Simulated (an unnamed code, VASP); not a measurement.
# Two plane-wave programs on RbCd

File INCAR:

```
ALGO = Normal ; EDIFF = 1E-6
ENCUT = 520 ; GGA = PE
ISIF = 2 ; ISMEAR = 0
LASPH = True ; LCHARG = False
LREAL = False ; LWAVE = False
NBANDS = 18 ; NELM = 80
PREC = Accurate ; SIGMA = 0.1
```

KPOINTS

```
k-points
0
Gamma
  4 4 4
```

POSCAR

```
RbCd
1.0
    4.0652795900      0.0000000000      0.0000000000
    0.0000000000      4.0652795900      0.0000000000
    0.0000000000      0.0000000000      4.0652795900
Rb Cd
1 1
Direct
    0.5000000000      0.5000000000      0.5000000000
    0.0000000000      0.0000000000      0.0000000000
```

Input for the unnamed code:

```yaml
crystal:
  lattice:
    - [4.06527959, 0.0, 0.0]
    - [0.0, 4.06527959, 0.0]
    - [0.0, 0.0, 4.06527959]
  atoms:
    - { symbol: Rb, position: [0.5, 0.5, 0.5] }
    - { symbol: Cd, position: [0.0, 0.0, 0.0] }
basis:
  ecutwfc: 420
kpoints:
  mp_grid: { grid: [4, 4, 4] }
hamiltonian:
  xc: pbe
scf:
  occupations: { method: gaussian, width: 0.1 }
  lower_state_search: "off"
output:
  forces: true
  stress: true
  eigenvalues: true
```

Change from the starting cell: species swapped into the TmRh type (Pm-3m, No. 221).

Alike in both runs: task single point; functional PBE; k mesh 4 × 4 × 4; occupations gaussian, width 0.1 eV; no spin polarisation.

|  | VASP | unnamed code |
| --- | --- | --- |
| version | VASP 6.6.1 | unnamed code |
| potentials or method | VASP PAW PBE potentials, release 64 (Rb_sv, Cd) | scalar-relativistic, plane waves, PAW |
| plane-wave cutoff (eV) | 520 | 420 |
| valence electrons in the cell | 21 | 29 |

The unnamed code gave:

| Item | Value |
| --- | --- |
| gap on the k mesh at the Fermi level (eV) | none |
| pressure (GPa) | 4.7 |

Question: Which values does VASP return?

Answer: gap on the k mesh at the Fermi level (eV): none; pressure (GPa): 4.8.

A gap of «none» marks a metal or a gap that the smearing closes. VASP's potentials hold 21 valence electrons a cell and the unnamed code's 29, so a difference there can come from the potentials and not from the codes.

The k mesh is coarse, so the values compare programs but aren't converged.

How long it took:

|  | unnamed code | VASP |
| --- | --- | --- |
| wall time | 0.8 s | not given |
| run on | 1 thread | 1 core |
| processor | Arm Neoverse V2 | Intel Xeon Platinum 8375C (Ice Lake) |
| launch command | `dft run input.yaml --threads 1 --pin off --max-ram 2048MiB --backend cpu --events-out ev --progress --plain --runs-dir out` | `mpirun -np 1 vasp_std > vasp.out` |

Each time is that of a single run on a host shared with other jobs, which can slow it. A time includes anything else that the run computed. The unnamed code was a development build. These times show the scale of the cost.
